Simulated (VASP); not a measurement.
# AlV2C (P6_3/mmc) in VASP: further runs, part 2 of 2

VASP 6.6.1. Earlier steps stand in the parts before.

## Step 3: Single point, PBE (11.78 Å³/atom)

This run uses another cell than the first one, of 11.78 Å³/atom.

Input file INCAR:

```
PREC = Accurate ; ENCUT = 520
EDIFF = 1E-7 ; ISMEAR = 0
SIGMA = 0.05 ; LREAL = False
LASPH = True ; NELM = 100
ALGO = Fast ; ISIF = 2
LWAVE = False ; LCHARG = False
GGA = PE ; NBANDS = 43
```

Input file KPOINTS:

```
Automatic mesh
0
Gamma
  14 14 4
```

Input file POSCAR:

```
AlV2C
1.0
    2.8875999663      0.0000000000      0.0000000000
   -1.4437999832      2.5007349267      0.0000000000
    0.0000000000      0.0000000000     13.0518106541
Al V C
2 4 2
Direct
    0.3333333333      0.6666666667      0.2500000000
    0.6666666667      0.3333333333      0.7500000000
    0.3333333333      0.6666666667      0.5856066049
    0.6666666667      0.3333333333      0.4143933951
    0.6666666667      0.3333333333      0.0856066049
    0.3333333333      0.6666666667      0.9143933951
    0.0000000000      0.0000000000      0.0000000000
    0.0000000000      0.0000000000      0.5000000000
```

Potentials or basis: VASP PAW PBE potentials, release 64 (Al, V_sv, C).

Command:

```
cat potpaw_PBE.64/Al/POTCAR potpaw_PBE.64/V_sv/POTCAR potpaw_PBE.64/C/POTCAR > POTCAR
mpirun -np 1 vasp_std > vasp.out
```

OUTCAR:

```text
PREC = Accurate
   ENCUT = 520
   EDIFF = 1E-7
   ISMEAR = 0
   LREAL = False
   LASPH = True
   NELM = 100
   ISIF = 2
   GGA = PE

 ion  position               nearest neighbor table
   1  0.333  0.667  0.250-   4 2.72   5 2.72   4 2.72   5 2.72   4 2.72   5 2.72
   2  0.667  0.333  0.750-   3 2.72   6 2.72   3 2.72   6 2.72   3 2.72   6 2.72
   3  0.333  0.667  0.586-   8 2.01   8 2.01   8 2.01   2 2.72   2 2.72   2 2.72   4 2.79   4 2.79
                             4 2.79
[... 1328 lines left out ...]
  Total        2.3108980      2.3108980      2.2539656     -0.0000000      0.0000000      0.0000000
  in kB       39.2840192     39.2840192     38.3161988     -0.0000000      0.0000000      0.0000000
  external PRESSURE =      38.9614124 kB  Pullay stress =       0.0000000 kB

 VOLUME and BASIS-vectors are now :
 -----------------------------------------------------------------------------
  energy-cutoff  :      520.00
  volume of cell :       94.25
      direct lattice vectors                 reciprocal lattice vectors
     2.887599966  0.000000000  0.000000000     0.346308357  0.199941223  0.000000000
    -1.443799983  2.500734927  0.000000000     0.000000000  0.399882446  0.000000000
     0.000000000  0.000000000 13.051810654     0.000000000  0.000000000  0.076617722

 POSITION                                       TOTAL-FORCE (eV/Angst)
 -----------------------------------------------------------------------------------
     -0.00000      1.66716      3.26295         0.000000     -0.000000      0.000000
      1.44380      0.83358      9.78886         0.000000     -0.000000      0.000000
     -0.00000      1.66716      7.64323         0.000000     -0.000000      0.053646
      1.44380      0.83358      5.40858        -0.000000      0.000000     -0.053646
      1.44380      0.83358      1.11732         0.000000      0.000000      0.053646
     -0.00000      1.66716     11.93449        -0.000000      0.000000     -0.053646
      0.00000      0.00000      0.00000         0.000000     -0.000000      0.000000
      0.00000      0.00000      6.52591         0.000000     -0.000000      0.000000
 -----------------------------------------------------------------------------------
    total drift:                               -0.000000      0.000000     -0.000000

  FREE ENERGIE OF THE ION-ELECTRON SYSTEM (eV)
  ---------------------------------------------------
  free  energy   TOTEN  =       -66.0835038528 eV

  energy  without entropy=      -66.0735992511  energy(sigma->0) =      -66.07855155
```

OSZICAR:

```text
N       E                     dE             d eps       ncg     rms          rms(c)
DAV:   1     0.902909153965E+03    0.90291E+03   -0.37661E+04  6320   0.166E+03
DAV:   2    -0.108984010474E+02   -0.91381E+03   -0.88954E+03  6221   0.540E+02
DAV:   3    -0.805411269699E+02   -0.69643E+02   -0.67790E+02  8368   0.145E+02
DAV:   4    -0.827736760629E+02   -0.22325E+01   -0.22136E+01  7618   0.237E+01
[... 10 lines left out ...]
RMM:  15    -0.660835016321E+02    0.38326E-05   -0.72831E-05  7456   0.441E-02    0.169E-02
RMM:  16    -0.660835044009E+02   -0.27687E-05   -0.21956E-05  8567   0.206E-02    0.708E-03
RMM:  17    -0.660835040422E+02    0.35873E-06   -0.29763E-06  7581   0.917E-03    0.286E-03
RMM:  18    -0.660835038827E+02    0.15942E-06   -0.14205E-06  6343   0.526E-03    0.176E-03
RMM:  19    -0.660835038528E+02    0.29908E-07   -0.22204E-07  5240   0.276E-03
   1 F= -.66083504E+02 E0= -.66078552E+02  d E =-.990460E-02
```

Run time: 8.2 min. Hardware: 1 thread of Oxide Virtual Turin-like, shared host; peak memory 0.35 GiB.

Results:

| Quantity | Value |
| --- | --- |
| Free energy | -66.0835 eV |
| Pressure | 3.9 GPa |
| Largest force | 0.054 eV/Å |
| Band gap on the k mesh | zero (bands 33 and 34 overlap by 1.65 eV) |

Forces in eV/Å, atoms in the order of the input:
```
Al   0.000  0.000  0.000
Al   0.000  0.000  0.000
V    0.000  0.000  0.054
V    0.000  0.000 -0.054
V    0.000  0.000  0.054
V    0.000  0.000 -0.054
C    0.000  0.000  0.000
C    0.000  0.000  0.000
```

Stress tensor (GPa, compression positive):
```
3.93 0.00 0.00
0.00 3.93 0.00
0.00 0.00 3.83
```

Caveat: the cell stands under pressure.

## Step 4: Single point, PBE

This run uses another cell than the first one, of 11.83 Å³/atom.

Input file INCAR:

```
SYSTEM = AlV2C
ALGO = Fast ; EDIFF = 1E-7
ENCUT = 520 ; GGA = PE
ISIF = 2 ; ISMEAR = 0
LASPH = .True. ; LCHARG = .True.
LELF = .True. ; LREAL = .False.
LVHAR = .True. ; LWAVE = .False.
NBANDS = 43 ; NELM = 80
PREC = Accurate ; SIGMA = 0.05
```

Input file KPOINTS:

```
k-points
0
Gamma
  14 14 4
  0 0 0
```

Input file POSCAR:

```
AlV2C
1.0
    2.8875990726      0.0000000000      0.0000000000
   -1.4437995363      2.5007341528      0.0000000000
    0.0000000000      0.0000000000     13.1048231100
Al V C
2 4 2
Direct
    0.3333333333      0.6666666667      0.2500000000
    0.6666666667      0.3333333333      0.7500000000
    0.3333333333      0.6666666667      0.5854521452
    0.6666666667      0.3333333333      0.4145478548
    0.6666666667      0.3333333333      0.0854521452
    0.3333333333      0.6666666667      0.9145478548
    0.0000000000      0.0000000000      0.0000000000
    0.0000000000      0.0000000000      0.5000000000
```

Command:

```
cat potpaw_PBE.64/Al/POTCAR potpaw_PBE.64/V_sv/POTCAR potpaw_PBE.64/C/POTCAR > POTCAR
mpirun -np 1 vasp_std > vasp.out
```

Run time: 6.9 min. Hardware: 1 thread of Oxide Virtual Turin-like, shared host; peak memory 0.36 GiB.

The run converged. Its results:

```yaml
Free_energy: -66.0907 eV
Pressure: 3.1 GPa
Largest_force: 0.051 eV/Å
Band_gap_on_the_k_mesh: zero (bands 33 and 34 overlap by 1.64 eV)
```

Forces on the atoms (eV/Å):
```
Al   0.000  0.000  0.000
Al   0.000  0.000  0.000
V    0.000  0.000  0.051
V    0.000  0.000 -0.051
V    0.000  0.000  0.051
V    0.000  0.000 -0.051
C    0.000  0.000  0.000
C    0.000  0.000  0.000
```

Stress tensor (GPa, compression positive):
```
3.47 0.00 0.00
0.00 3.47 0.00
0.00 0.00 2.48
```

Levels at points of the mesh, in eV from the Fermi level:
```
           k point  band 31  band 32  band 33  band 34  band 35  band 36
(0.00, 0.00, 0.00)    -0.28    -0.28    -0.26    -0.26     0.58     0.58
(0.50, 0.00, 0.00)    -1.54    -1.51     0.70     1.05     1.10     1.19
(0.00, 0.00, 0.50)    -0.27    -0.27    -0.27    -0.27     0.60     0.60
(0.50, 0.00, 0.50)    -1.52    -1.52     0.92     0.92     1.12     1.12
```

Caveat: the cell stands under pressure.

## Step 5: Single point, PBE

This run uses another cell than the first one, of 12.02 Å³/atom.

Input file INCAR:

```
  ALGO = Fast
  EDIFF = 1E-7
  ENCUT = 520
  GGA = PE
  ISIF = 2
  ISMEAR = 0
  LASPH = True
  LCHARG = False
  LREAL = False
  LWAVE = False
  NBANDS = 43
  NELM = 80
  PREC = Accurate
  SIGMA = 0.05
```

Input file KPOINTS:

```
k-points
0
Gamma
  14 14 4
```

Input file POSCAR:

```
AlV2C
1.0
    2.9081312111      0.0000000000      0.0000000000
   -1.4540656056      2.5185155064      0.0000000000
    0.0000000000      0.0000000000     13.1307868127
Al V C
2 4 2
Direct
    0.3333333333      0.6666666667      0.2500000000
    0.6666666667      0.3333333333      0.7500000000
    0.3333333333      0.6666666667      0.5848020878
    0.6666666667      0.3333333333      0.4151979122
    0.6666666667      0.3333333333      0.0848020878
    0.3333333333      0.6666666667      0.9151979122
    0.0000000000      0.0000000000      0.0000000000
    0.0000000000      0.0000000000      0.5000000000
```

Command:

```
cat potpaw_PBE.64/Al/POTCAR potpaw_PBE.64/V_sv/POTCAR potpaw_PBE.64/C/POTCAR > POTCAR
mpirun -np 1 vasp_std > vasp.out
```

Run time: 7.2 min. Hardware: 1 thread of Oxide Virtual Turin-like, shared host; peak memory 0.36 GiB.

Results (log left out):

- Free energy: -66.1074 eV
- Pressure: 0.4 GPa
- Largest force: 0.049 eV/Å
- Band gap on the k mesh: zero (bands 33 and 34 overlap by 1.58 eV)

Forces on the atoms (eV/Å):
```
Al   0.000  0.000  0.000
Al   0.000  0.000  0.000
V    0.000  0.000  0.049
V    0.000  0.000 -0.049
V    0.000  0.000  0.049
V    0.000  0.000 -0.049
C    0.000  0.000  0.000
C    0.000  0.000  0.000
```

Levels at points of the mesh, in eV from the Fermi level:
```csv
k point,band 29,band 30,band 31,band 32,band 33,band 34,band 35,band 36,band 37,band 38
"(0.00, 0.00, 0.00)",-0.84,-0.57,-0.29,-0.29,-0.27,-0.27,0.56,0.56,0.60,0.60
"(0.50, 0.00, 0.00)",-2.46,-2.41,-1.53,-1.50,0.70,1.04,1.08,1.18,1.71,1.73
"(0.00, 0.00, 0.50)",-0.68,-0.68,-0.28,-0.28,-0.28,-0.28,0.58,0.58,0.58,0.58
"(0.50, 0.00, 0.50)",-2.42,-2.42,-1.51,-1.51,0.91,0.91,1.11,1.11,1.72,1.72
```

## Step 6: Overview

```tsv
cell	further INCAR settings	gap on the mesh (eV)	pressure (GPa)	largest force (eV/Å)
a = 2.867, b = 2.867, c = 12.973 Å, angles 90.0, 90.0, 120.0°, 8 atoms, atomic positions A	ALGO = Fast; EDIFF = 1e-06; NBANDS = 43	none	7.8	0.05
a = 2.888, b = 2.888, c = 13.052 Å, angles 90.0, 90.0, 120.0°, 8 atoms, atomic positions B	ALGO = Fast; EDIFF = 1e-07; NBANDS = 43	none	3.9	0.05
a = 2.888, b = 2.888, c = 13.105 Å, angles 90.0, 90.0, 120.0°, 8 atoms, atomic positions C	ALGO = Fast; EDIFF = 1e-07; NBANDS = 43	none	3.1	0.05
a = 2.908, b = 2.908, c = 13.131 Å, angles 90.0, 90.0, 120.0°, 8 atoms, atomic positions D	ALGO = Fast; EDIFF = 1e-07; NBANDS = 43	none	0.4	0.05
```

Alike in all rows: task single point; level PBE; potentials or basis VASP PAW PBE potentials, release 64 (Al, V_sv, C); no spin polarisation; k mesh 14 × 14 × 4; cutoff (eV) 520; smearing gaussian 0.05 eV.

Caveats: the cell stands under pressure (at least some runs).

Total energies depend on the potentials used, so only differences within one code and one set of settings carry meaning.
